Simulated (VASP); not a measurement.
## CsCl: single point with PBE

The system is CsCl.

```
Cs Cl
1.0
     4.01992    0.00000    0.00000
     0.00000    4.01992    0.00000
     0.00000    0.00000    4.12300
Cs Cl
1 1
Cartesian
  0.0000 0.0000 0.0000
  2.0100 2.0100 2.0615
```

This cell differs from its parent crystal: strain -0.025 along x and y, +0.000 along z.

| Property | Result |
| --- | --- |
| Program | VASP 6.6.1 |
| Task | single point |
| Functional | PBE |
| Potentials or basis | VASP PAW PBE potentials, release 64 (Cs_sv, Cl) |
| Cutoff | 500 eV |
| k mesh | 6 × 6 × 6 |
| Occupations | gaussian, width 0.05 eV |
| Spin | no spin polarisation |
| Dipole correction | no |
| Further INCAR settings | ALGO = Normal; EDIFF = 1e-06; NBANDS = 15 |

The pressure is 2.1 GPa and the band gap on the k mesh is 5.27 eV, direct.

Stress tensor (GPa, compression positive):
```
2.39 0.00 0.00
0.00 2.39 0.00
0.00 0.00 1.64
```

Levels at points of the mesh, in eV from the valence-band top:
```csv
k point,band 6,band 7,band 8,band 9,band 10,band 11
"(0.00, 0.00, 0.00)",-0.07,0.00,0.00,5.27,5.34,5.49
"(0.50, 0.00, 0.00)",-1.31,-0.39,-0.26,6.43,7.90,9.17
"(0.50, 0.50, 0.00)",-0.48,-0.48,-0.17,5.90,6.01,7.84
"(0.00, 0.00, 0.50)",-1.29,-0.29,-0.29,6.34,7.70,9.14
"(0.50, 0.00, 0.50)",-0.47,-0.44,-0.08,5.95,6.10,8.04
"(0.50, 0.50, 0.50)",-1.26,-1.26,-1.24,8.51,8.77,8.77
```

Wall time 42 s on 1 thread of Intel Xeon 8259CL (shared host), peak memory 0.18 GiB.

Caveat: the cell differs from its parent crystal (strain -0.025 along x and y, +0.000 along z); spin-orbit coupling is left out, which moves the levels of the heavy elements. A k mesh can miss the band edges.
